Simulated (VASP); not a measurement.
Input of a VASP 6.6.1 run:

File INCAR:

```
SYSTEM = MgF2
PREC = Accurate ; ENCUT = 750
EDIFF = 1E-6 ; ISMEAR = 0
SIGMA = 0.02 ; LREAL = .False.
LASPH = .True. ; NELM = 120
ALGO = Normal ; ISIF = 2
LWAVE = .False. ; LCHARG = .True.
GGA = PE ; IVDW = 12
LELF = .True. ; LVHAR = .True.
NBANDS = 60 ; GGA_COMPAT = .False.
```

Contents of KPOINTS:

```
Automatic mesh
0
Gamma
  6 6 6
  0 0 0
```

File POSCAR:

```
MgF2
1.0
    4.9784787761      0.0000000000      0.0000000000
    0.0000000000      4.9784787761      0.0000000000
    0.0000000000      0.0000000000      4.9784787761
Mg F
4 8
Direct
    0.0000000000      0.5000000000      0.5000000000
    0.5000000000      0.5000000000      0.0000000000
    0.5000000000      0.0000000000      0.5000000000
    0.0000000000      0.0000000000      0.0000000000
    0.3406677141      0.1593322859      0.8406677141
    0.1593322859      0.8406677141      0.3406677141
    0.8406677141      0.3406677141      0.1593322859
    0.6593322859      0.6593322859      0.6593322859
    0.3406677141      0.3406677141      0.3406677141
    0.1593322859      0.6593322859      0.8406677141
    0.8406677141      0.1593322859      0.6593322859
    0.6593322859      0.8406677141      0.1593322859
```

Potentials or basis: VASP PAW PBE potentials, release 64 (Mg_sv, F).

Run with:

```sh
$ cat potpaw_PBE.64/Mg_sv/POTCAR potpaw_PBE.64/F/POTCAR > POTCAR
$ mpirun -np 1 vasp_std > vasp.out
```

Task: Estimate the dispersion energy per atom.

Result: -0.156 eV.

Task: Predict the band gap on the k mesh.

Result: 6.86 eV.

Task: Predict the pressure.

Result: -0.6 GPa.

A k mesh can miss the band edges.

Cost: the PBE+D3(BJ) single point behind this (12 atoms in its input) needed 3.5 min on one MPI rank of AMD EPYC 7R13 (Zen 3). The host was shared, so the time is rough.
